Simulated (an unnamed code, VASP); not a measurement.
## Cr3Fe in VASP and in the unnamed code

POSCAR

```
Cr3Fe
1.0
    0.0000000000      2.8527560000      2.8527560000
    2.8527560000      0.0000000000      2.8527560000
    2.8527560000      2.8527560000      0.0000000000
Cr Fe
3 1
Direct
    0.7500000000      0.7500000000      0.7500000000
    0.2500000000      0.2500000000      0.2500000000
    0.5000000000      0.5000000000      0.5000000000
    0.0000000000      0.0000000000      0.0000000000
```

Contents of INCAR.step1:

```
SYSTEM = Cr3Fe
PREC = Accurate ; ENCUT = 520
ISMEAR = 0 ; SIGMA = 0.1
LREAL = .False. ; LASPH = .True.
NELM = 80 ; NBANDS = 30
GGA = PE ; ALGO = Normal
EDIFF = 1E-4 ; LWAVE = .True.
LCHARG = .False.
```

Contents of INCAR.step2:

```
SYSTEM = Cr3Fe
PREC = Accurate ; ENCUT = 520
EDIFF = 1E-6 ; ISMEAR = 0
SIGMA = 0.1 ; LREAL = .False.
LASPH = .True. ; NELM = 80
ALGO = Normal ; ISIF = 2
LWAVE = .False. ; LCHARG = .False.
METAGGA = R2SCAN ; LMIXTAU = .True.
NBANDS = 30 ; ISTART = 1
```

KPOINTS

```
Automatic mesh
0
Gamma
  12 12 12
  0 0 0
```

Input for the unnamed code:

```yaml
crystal:
  lattice:
    - [0.0, 2.852756, 2.852756]
    - [2.852756, 0.0, 2.852756]
    - [2.852756, 2.852756, 0.0]
  atoms:
    - { symbol: Cr, position: [0.75, 0.75, 0.75] }
    - { symbol: Cr, position: [0.25, 0.25, 0.25] }
    - { symbol: Cr, position: [0.5, 0.5, 0.5] }
    - { symbol: Fe, position: [0.0, 0.0, 0.0] }
basis:
  ecutwfc: 500
kpoints:
  mp_grid: { grid: [12, 12, 12] }
hamiltonian:
  xc: r2scan
scf:
  occupations: { method: gaussian, width: 0.1 }
  lower_state_search: "off"
output:
  forces: true
  stress: true
  eigenvalues: true
```

Alike in both runs: task single point; functional r2SCAN; k mesh 12 × 12 × 12; occupations gaussian, width 0.1 eV; no spin polarisation.

```csv
,VASP,unnamed code
version,VASP 6.6.1,unnamed code
potentials or method,"VASP PAW PBE potentials, release 64 (Cr_pv, Fe), cutoff 520 eV","scalar-relativistic, plane waves, PAW"
valence electrons in the cell,44,58
```

The unnamed code gave:

- gap on the k mesh at the Fermi level (eV): none
- pressure (GPa): -12.8

Problem. Estimate VASP's values.

Solution. gap on the k mesh at the Fermi level (eV): none; pressure (GPa): -12.4.

VASP's potentials were made for PBE, not for r2SCAN. A gap of «none» marks a metal or a gap that the smearing closes. The functional is the same, so the differences come from potentials, cutoffs and numerics. VASP's potentials hold 44 valence electrons a cell and the unnamed code's 58, so a difference there can come from the potentials and not from the codes.

How long it took:

- unnamed code: 16 s of wall time on 1 thread of an Intel Xeon at 2.6 GHz (Ice Lake), started by `dft run input.yaml --threads 1 --pin off --max-ram 2560MiB --backend cpu --events-out ev --progress --plain --runs-dir out`.

Each time is that of a single run on a host shared with other jobs, which can slow it. A time includes anything else that the run computed. The unnamed code was a development build. These times show the scale of the cost.
